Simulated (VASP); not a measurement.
# GaP (F-43m) in VASP: a series of runs

Runs on GaP. Level: PBE. Tasks: single point, relaxation of cell and atoms.

Program: VASP 6.6.1. These are calculated values, not measurements. Logs are shortened: lines on timing, memory, paths and dates and some standing lists are left out, and cuts for length are marked.

## Step 1: The cell of the first run

The structure is cubic, space group F-43m (No. 216). Conventional cell: a = 5.440 Å, b = 5.440 Å, c = 5.440 Å, α = 90.00°, β = 90.00°, γ = 90.00°. Ga (site symmetry -43m) has 4 P at 2.36 Å within 3.1 Å. P (site symmetry -43m) has 4 Ga at 2.36 Å within 3.1 Å.

## Step 2: Single point, PBE

INCAR

```
SYSTEM = GaP
PREC = Accurate
ENCUT = 500
EDIFF = 1E-6
ISMEAR = 0
SIGMA = 0.1
LREAL = .False.
LASPH = .True.
NELM = 120
ALGO = Normal
ISIF = 2
LWAVE = .False.
LCHARG = .False.
GGA = PE
NBANDS = 16
GGA_COMPAT = .False.
```

KPOINTS

```
Automatic mesh
0
Gamma
  6 6 6
  0 0 0
```

POSCAR

```
GaP
1.0
    0.0000000000      2.7200000000      2.7200000000
    2.7200000000      0.0000000000      2.7200000000
    2.7200000000      2.7200000000      0.0000000000
Ga P
1 1
Direct
    0.0000000000      0.0000000000      0.0000000000
    0.2500000000      0.2500000000      0.2500000000
```

Potentials or basis: VASP PAW PBE potentials, release 64 (Ga_d, P).

Launch:

```bash
$ cat potpaw_PBE.64/Ga_d/POTCAR potpaw_PBE.64/P/POTCAR > POTCAR
$ mpirun -np 1 vasp_std > vasp.out
```

OUTCAR:

```text
SYSTEM = GaP
   PREC = Accurate
   ENCUT = 500
   EDIFF = 1E-6
   ISMEAR = 0
   LREAL = .False.
   LASPH = .True.
   NELM = 120
   ISIF = 2
   GGA = PE

 ion  position               nearest neighbor table
   1  0.000  0.000  0.000-   2 2.36   2 2.36   2 2.36   2 2.36
   2  0.250  0.250  0.250-   1 2.36   1 2.36   1 2.36   1 2.36

  LATTYP: Found a face centered cubic cell.
 ALAT       =     5.4400000000

  Lattice vectors:

 A1 = (   0.0000000000,   2.7200000000,   2.7200000000)
 A2 = (   2.7200000000,   0.0000000000,   2.7200000000)
 A3 = (   2.7200000000,   2.7200000000,   0.0000000000)

Analysis of symmetry for initial positions (statically):
=====================================================================
 Subroutine PRICEL returns:
 Original cell was already a primitive cell.

 Routine SETGRP: Setting up the symmetry group for a
 face centered cubic supercell.

 Subroutine GETGRP returns: Found 24 space group operations
 (whereof 24 operations were pure point group operations)
 out of a pool of 48 trial point group operations.

The static configuration has the point symmetry T_d .

Analysis of symmetry for dynamics (positions and initial velocities):
=====================================================================
 Subroutine PRICEL returns:
 Original cell was already a primitive cell.

 Routine SETGRP: Setting up the symmetry group for a
 face centered cubic supercell.

 Subroutine GETGRP returns: Found 24 space group operations
 (whereof 24 operations were pure point group operations)
 out of a pool of 48 trial point group operations.

The dynamic configuration has the point symmetry T_d .

 Subroutine INISYM returns: Found 24 space group operations
 (whereof 24 operations are pure point group operations),
 and found     1 'primitive' translations

----------------------------------------------------------------------------------------

                                     Primitive cell

  volume of cell :      40.2473

  direct lattice vectors                    reciprocal lattice vectors
     0.000000000  2.720000000  2.720000000    -0.183823529  0.183823529  0.183823529
     2.720000000  0.000000000  2.720000000     0.183823529 -0.183823529  0.183823529
     2.720000000  2.720000000  0.000000000     0.183823529  0.183823529 -0.183823529

  length of vectors
     3.846660890  3.846660890  3.846660890     0.318391693  0.318391693  0.318391693

  position of ions in fractional coordinates (direct lattice)
     0.000000000  0.000000000  0.000000000
     0.250000000  0.250000000  0.250000000

  ion indices of the primitive-cell ions
   primitive index   ion index
                 1           1
                 2           2

----------------------------------------------------------------------------------------

 KPOINTS: Automatic mesh

Automatic generation of k-mesh.
 Grid dimensions read from file:
 generate k-points for:    6    6    6

 Generating k-lattice:

  Cartesian coordinates                     Fractional coordinates (reciprocal lattice)
    -0.030637255  0.030637255  0.030637255     0.166666667  0.000000000  0.000000000
     0.030637255 -0.030637255  0.030637255     0.000000000  0.166666667  0.000000000
     0.030637255  0.030637255 -0.030637255     0.000000000  0.000000000  0.166666667

  Length of vectors
     0.053065282  0.053065282  0.053065282

  Shift w.r.t. Gamma in fractional coordinates (k-lattice)
     0.000000000  0.000000000  0.000000000

 Subroutine IBZKPT returns following result:
 ===========================================

 Found     16 irreducible k-points:

 Following reciprocal coordinates:
            Coordinates               Weight
  0.000000  0.000000  0.000000      1.000000
  0.166667  0.000000  0.000000      8.000000
  0.333333  0.000000  0.000000      8.000000
  0.500000  0.000000  0.000000      4.000000
  0.166667  0.166667  0.000000      6.000000
  0.333333  0.166667  0.000000     24.000000
[... 8 lines left out ...]
 -0.333333  0.333333  0.166667     24.000000
 -0.333333  0.500000  0.166667     12.000000
   k-points           NKPTS =     16   k-points in BZ     NKDIM =     16   number of bands    NBANDS=     16
   number of dos      NEDOS =    301   number of ions     NIONS =      2
   total plane-waves  NPLWV =  21952
   dimension x,y,z NGX =    28 NGY =   28 NGZ =   28
   dimension x,y,z NGXF=    56 NGYF=   56 NGZF=   56
   ions per type =               1   1
   NGX,Y,Z   is equivalent  to a cutoff of  12.10, 12.10, 12.10 a.u.
   NGXF,Y,Z  is equivalent  to a cutoff of  24.20, 24.20, 24.20 a.u.
 SYSTEM =  GaP
   PREC   = accura    normal or accurate (medium, high low for compatibility)
   ISTART =      0    job   : 0-new  1-cont  2-samecut
   ICHARG =      2    charge: 1-file 2-atom 10-const
   ISPIN  =      1    spin polarized calculation?
   LNONCOLLINEAR =      F non collinear calculations
   LSORBIT =      F    spin-orbit coupling
   LASPH  =      T    aspherical Exc in radial PAW
   ENCUT  =  500.0 eV  36.75 Ry    6.06 a.u.   7.01  7.01  7.01*2*pi/ulx,y,z
   NELM   =    120;   NELMIN=  2; NELMDL= -5     # of ELM steps
   EDIFF  = 0.1E-05   stopping-criterion for ELM
   LREAL  =      F    real-space projection
   EDIFFG = 0.1E-04   stopping-criterion for IOM
   NSW    =      0    number of steps for IOM
   IBRION =     -1    ionic relax: 0-MD 1-quasi-New 2-CG
   NFREE  =      0    steps in history (QN), initial steepest desc. (CG)
   ISIF   =      2    stress and relaxation
   ISYM   =      2    0-nonsym 1-usesym 2-fastsym
   POTIM  = 0.5000    time-step for ionic-motion
   TEBEG  =    0.0;   TEEND  =   0.0 temperature during run
   PSTRESS=    0.0 pullay stress
   NELECT =      18.0000    total number of electrons
   NUPDOWN=      -1.0000    fix difference up-down
   EMIN   =  10.00;   EMAX   =-10.00  energy-range for DOS
   EFERMI =   0.00;   METHOD = LEGACY
   ISMEAR =     0;   SIGMA  =   0.10  broadening in eV -4-tet -1-fermi 0-gaus
   EFERMI_NEDOS =   21; number of points for ismear=-14 and -15
   IALGO  =     38    algorithm
   IMIX   =      4    mixing-type and parameters
     AMIX     =   0.40;   BMIX     =  1.00
     AMIX_MAG =   1.60;   BMIX_MAG =  1.00
  volume/ion in A,a.u.               =      20.12       135.80
  Fermi-wavevector in a.u.,A,eV,Ry     =   1.251949  2.365841 21.325462  1.567377
  Thomas-Fermi vector in A             =   2.385873
   LORBIT       =      0    0 simple, 1 ext, 2 COOP (PROOUT), +10 PAW based schemes
   GGA     = PE    functional components
   LHFCALC =     F    Hartree Fock is set to
   AEXX    =    0.0000 exact exchange contribution
   IVDW    =     0    specifies the selected vdW correction
   LEPSILON=     F    determine dielectric tensor
   LRPA    =     F    only Hartree local field effects (RPA)
 non-spin polarized calculation
 Gauss-broadening in eV      SIGMA  =   0.10
  energy-cutoff  :      500.00
  volume of cell :       40.25
 maximum number of plane-waves:      1034
   NGX = 13   NGY = 13   NGZ = 13

 number of electron      18.0000015 magnetization

 Free energy of the ion-electron system (eV)
  ---------------------------------------------------
  ext. energy  EPLUGINS =         0.00000000
  ---------------------------------------------------
  free energy    TOTEN  =        -9.09823169 eV

  energy without entropy =       -9.09823169  energy(sigma->0) =       -9.09823169

 E-fermi :   5.1434     XC(G=0):  -9.8565

 val. band max:        4.7180373763   @ k =   0.0000   0.0000   0.0000
 cond. band min:       6.3567979156   @ k =   0.5000   0.5000   0.0000
 fundamental gap:      1.6387605393
 Fermi energy:         5.1433797453

 k-point     1 :       0.0000    0.0000    0.0000
  band No.  band energies     occupation
      1      -9.8498      2.00000
      2      -9.8498      2.00000
      3      -9.8498      2.00000
      4      -9.7485      2.00000
      5      -9.7485      2.00000
      6      -7.8186      2.00000
[... 8 lines left out ...]
     15      14.5101      0.00000
     16      14.5101      0.00000

 k-point     2 :       0.1667    0.0000    0.0000
  band No.  band energies     occupation
      1      -9.8733      2.00000
      2      -9.8418      2.00000
      3      -9.8418      2.00000
      4      -9.7484      2.00000
      5      -9.7484      2.00000
      6      -7.4597      2.00000
[... 8 lines left out ...]
     15      13.6870      0.00000
     16      14.7979      0.00000

 k-point     3 :       0.3333    0.0000    0.0000
  band No.  band energies     occupation
      1      -9.9144      2.00000
      2      -9.8290      2.00000
      3      -9.8290      2.00000
      4      -9.7448      2.00000
      5      -9.7448      2.00000
      6      -6.5046      2.00000
[... 8 lines left out ...]
     15      14.3726      0.00000
     16      14.4363      0.00000

 k-point     4 :       0.5000    0.0000    0.0000
  band No.  band energies     occupation
      1      -9.9330      2.00000
      2      -9.8246      2.00000
      3      -9.8246      2.00000
      4      -9.7409      2.00000
      5      -9.7409      2.00000
      6      -5.7328      2.00000
[... 8 lines left out ...]
     15      16.4215      0.00000
     16      16.4215      0.00000

 k-point     5 :       0.1667    0.1667    0.0000
  band No.  band energies     occupation
      1      -9.8873      2.00000
      2      -9.8338      2.00000
      3      -9.8338      2.00000
      4      -9.7560      2.00000
      5      -9.7429      2.00000
      6      -7.3407      2.00000
[... 8 lines left out ...]
     15      14.9431      0.00000
     16      15.6197      0.00000

 k-point     6 :       0.3333    0.1667    0.0000
  band No.  band energies     occupation
      1      -9.9184      2.00000
      2      -9.8225      2.00000
      3      -9.8191      2.00000
      4      -9.7597      2.00000
      5      -9.7384      2.00000
      6      -6.5727      2.00000
[... 8 lines left out ...]
     15      15.4618      0.00000
     16      16.3963      0.00000

 k-point     7 :       0.5000    0.1667    0.0000
  band No.  band energies     occupation
      1      -9.9363      2.00000
      2      -9.8195      2.00000
      3      -9.8132      2.00000
      4      -9.7527      2.00000
      5      -9.7386      2.00000
      6      -5.5907      2.00000
[... 8 lines left out ...]
     15      16.4394      0.00000
     16      17.0385      0.00000

 k-point     8 :      -0.3333    0.1667    0.0000
  band No.  band energies     occupation
      1      -9.9288      2.00000
      2      -9.8215      2.00000
      3      -9.8180      2.00000
      4      -9.7474      2.00000
      5      -9.7451      2.00000
      6      -5.8793      2.00000
[... 8 lines left out ...]
     15      15.5429      0.00000
     16      17.1805      0.00000

 k-point     9 :      -0.1667    0.1667    0.0000
  band No.  band energies     occupation
      1      -9.9008      2.00000
      2      -9.8323      2.00000
      3      -9.8289      2.00000
      4      -9.7522      2.00000
      5      -9.7444      2.00000
      6      -6.8952      2.00000
[... 8 lines left out ...]
     15      14.9979      0.00000
     16      16.3990      0.00000

 k-point    10 :       0.3333    0.3333    0.0000
  band No.  band energies     occupation
      1      -9.9453      2.00000
      2      -9.8006      2.00000
      3      -9.8006      2.00000
      4      -9.7747      2.00000
      5      -9.7319      2.00000
      6      -6.0393      2.00000
[... 8 lines left out ...]
     15      16.1301      0.00000
     16      19.2135      0.00000

 k-point    11 :       0.5000    0.3333    0.0000
  band No.  band energies     occupation
      1      -9.9559      2.00000
      2      -9.7985      2.00000
      3      -9.7922      2.00000
      4      -9.7736      2.00000
      5      -9.7316      2.00000
      6      -5.1695      2.00000
[... 8 lines left out ...]
     15      16.6595      0.00000
     16      18.0379      0.00000

 k-point    12 :      -0.3333    0.3333    0.0000
  band No.  band energies     occupation
      1      -9.9450      2.00000
      2      -9.8107      2.00000
      3      -9.7991      2.00000
      4      -9.7596      2.00000
      5      -9.7414      2.00000
      6      -5.0646      2.00000
[... 8 lines left out ...]
     15      14.3108      0.00000
     16      19.8125      0.00000

 k-point    13 :       0.5000    0.5000    0.0000
  band No.  band energies     occupation
      1      -9.9694      2.00000
      2      -9.7851      2.00000
      3      -9.7833      2.00000
      4      -9.7833      2.00000
      5      -9.7263      2.00000
      6      -4.8247      2.00000
[... 8 lines left out ...]
     15      17.1269      0.00000
     16      17.7412      0.00000

 k-point    14 :       0.5000    0.3333    0.1667
  band No.  band energies     occupation
      1      -9.9381      2.00000
      2      -9.8148      2.00000
      3      -9.8035      2.00000
      4      -9.7629      2.00000
      5      -9.7374      2.00000
      6      -5.7222      2.00000
[... 8 lines left out ...]
     15      16.5727      0.00000
     16      18.0249      0.00000

 k-point    15 :      -0.3333    0.3333    0.1667
  band No.  band energies     occupation
      1      -9.9443      2.00000
      2      -9.8147      2.00000
      3      -9.7967      2.00000
      4      -9.7595      2.00000
      5      -9.7406      2.00000
      6      -5.0621      2.00000
[... 8 lines left out ...]
     15      17.2268      0.00000
     16      17.5316      0.00000

 k-point    16 :      -0.3333    0.5000    0.1667
  band No.  band energies     occupation
      1      -9.9553      2.00000
      2      -9.8032      2.00000
      3      -9.7886      2.00000
      4      -9.7694      2.00000
      5      -9.7350      2.00000
      6      -4.7545      2.00000
[... 8 lines left out ...]
     15      16.6484      0.00000
     16      18.3607      0.00000

------------------------ aborting loop because EDIFF is reached ----------------------------------------

  FORCE on cell =-STRESS in cart. coord.  units (eV):
  Direction    XX          YY          ZZ          XY          YZ          ZX
  --------------------------------------------------------------------------------------
  -------------------------------------------------------------------------------------
  Total        0.7421721      0.7421721      0.7421721      0.0000000      0.0000000     -0.0000000
  in kB       29.5446266     29.5446266     29.5446266      0.0000000      0.0000000     -0.0000000
  external PRESSURE =      29.5446266 kB  Pullay stress =       0.0000000 kB

 VOLUME and BASIS-vectors are now :
 -----------------------------------------------------------------------------
  energy-cutoff  :      500.00
  volume of cell :       40.25
      direct lattice vectors                 reciprocal lattice vectors
     0.000000000  2.720000000  2.720000000    -0.183823529  0.183823529  0.183823529
     2.720000000  0.000000000  2.720000000     0.183823529 -0.183823529  0.183823529
     2.720000000  2.720000000  0.000000000     0.183823529  0.183823529 -0.183823529

 POSITION                                       TOTAL-FORCE (eV/Angst)
 -----------------------------------------------------------------------------------
      0.00000      0.00000      0.00000         0.000000      0.000000      0.000000
      1.36000      1.36000      1.36000        -0.000000     -0.000000     -0.000000
 -----------------------------------------------------------------------------------
    total drift:                                0.000001      0.000001      0.000001

  FREE ENERGIE OF THE ION-ELECTRON SYSTEM (eV)
  ---------------------------------------------------
  free  energy   TOTEN  =        -9.0982316888 eV

  energy  without entropy=       -9.0982316888  energy(sigma->0) =       -9.09823169
```

Wall time 28 s (1 thread of Intel Xeon 8259CL, shared host); peak memory 0.15 GiB.

What came out:

| Quantity | Value |
| --- | --- |
| Free energy | -9.0982 eV |
| Pressure | 3.0 GPa |
| Band gap on the k mesh | 1.64 eV (least direct gap 1.87 eV) |

Levels at points of the mesh, in eV from the valence-band top:
| k point | band 7 | band 8 | band 9 | band 10 | band 11 | band 12 |
| --- | --- | --- | --- | --- | --- | --- |
| (0.00, 0.00, 0.00) | 0.00 | 0.00 | 0.00 | 1.87 | 3.88 | 3.88 |
| (0.50, 0.00, 0.00) | -6.67 | -1.13 | -1.13 | 1.69 | 4.72 | 4.72 |
| (0.50, 0.50, 0.00) | -6.78 | -2.70 | -2.70 | 1.64 | 1.81 | 10.64 |

A k mesh can miss the band edges.

## Step 3: Single point, PBE

This run uses another cell than the first one, of 20.87 Å³/atom.

INCAR

```
SYSTEM = GaP
ALGO     = Normal         ! electronic algorithm
EDIFF    = 1E-6           ! SCF threshold, eV
ENCUT    = 500            ! plane-wave cutoff, eV
GGA      = PE             ! functional
GGA_COMPAT= .FALSE.      
ISIF     = 2              ! what is computed and relaxed
ISMEAR   = 0              ! smearing method
LASPH    = .TRUE.         ! aspherical terms in the spheres
LCHARG   = .FALSE.        ! write CHGCAR
LREAL    = .FALSE.        ! projectors in reciprocal space
LWAVE    = .FALSE.        ! write WAVECAR
NBANDS   = 16             ! bands
NELM     = 120            ! most SCF steps
PREC     = Accurate       ! precision mode
SIGMA    = 0.02           ! smearing width, eV
```

KPOINTS

```
k-points
0
G
  8 8 8
  0 0 0
```

POSCAR

```
GaP
1.0
    0.0000000000      2.7533029093      2.7533029093
    2.7533029093      0.0000000000      2.7533029093
    2.7533029093      2.7533029093      0.0000000000
Ga P
1 1
Direct
    0.0000000000      0.0000000000      0.0000000000
    0.2500000000      0.2500000000      0.2500000000
```

Potentials or basis: VASP PAW PBE potentials, release 64 (Ga_d, P).

Launch:

```bash
$ cat potpaw_PBE.64/Ga_d/POTCAR potpaw_PBE.64/P/POTCAR > POTCAR
$ mpirun -np 1 vasp_std > vasp.out
```

Wall time 56 s (1 thread of Intel Xeon 8259CL, shared host); peak memory 0.16 GiB.

It converged, with:

| Quantity | Value |
| --- | --- |
| Free energy | -9.1255 eV |
| Pressure | -0.1 GPa |
| Band gap on the k mesh | 1.57 eV |

Levels at points of the mesh, in eV from the valence-band top:
```csv
k point,band 6,band 7,band 8,band 9,band 10,band 11,band 12,band 13
"(0.00, 0.00, 0.00)",-12.27,0.00,0.00,0.00,1.57,3.90,3.90,3.90
"(0.50, 0.00, 0.00)",-10.30,-6.46,-1.07,-1.07,1.58,4.73,4.73,8.22
"(0.50, 0.50, 0.00)",-9.44,-6.61,-2.58,-2.58,1.72,1.85,10.37,10.37
```

A k mesh can miss the band edges.

## Step 4: Single point, PBE

This run uses another cell than the first one, of 20.87 Å³/atom.

INCAR

```
SYSTEM = GaP
  PREC = Accurate
  ENCUT = 500
  EDIFF = 1E-6
  ISMEAR = 0
  SIGMA = 0.02
  LREAL = .FALSE.
  LASPH = .TRUE.
  NELM = 120
  ALGO = Normal
  ISIF = 2
  LWAVE = .FALSE.
  LCHARG = .TRUE.
  GGA = PE
  LELF = .TRUE.
  LVHAR = .TRUE.
  NBANDS = 16
  GGA_COMPAT = .FALSE.
```

KPOINTS

```
regular mesh
0
G
  10 10 10
  0 0 0
```

POSCAR is that of step 3.

Launch:

```bash
$ cat potpaw_PBE.64/Ga_d/POTCAR potpaw_PBE.64/P/POTCAR > POTCAR
$ mpirun -np 1 vasp_std > vasp.out
```

Wall time 63 s (1 thread of Intel Xeon 8259CL, shared host); peak memory 0.17 GiB.

The run converged. Its results:

- Free energy: -9.1275 eV
- Pressure: -0.1 GPa
- Band gap on the k mesh: 1.57 eV

Levels at points of the mesh, in eV from the valence-band top:
```
           k point  band 7  band 8  band 9  band 10  band 11  band 12
(0.00, 0.00, 0.00)    0.00    0.00    0.00     1.57     3.90     3.90
(0.50, 0.00, 0.00)   -6.46   -1.07   -1.07     1.58     4.73     4.73
(0.50, 0.50, 0.00)   -6.61   -2.58   -2.58     1.72     1.85    10.37
```

A k mesh can miss the band edges.

(Part 1 of 2 ends here.)
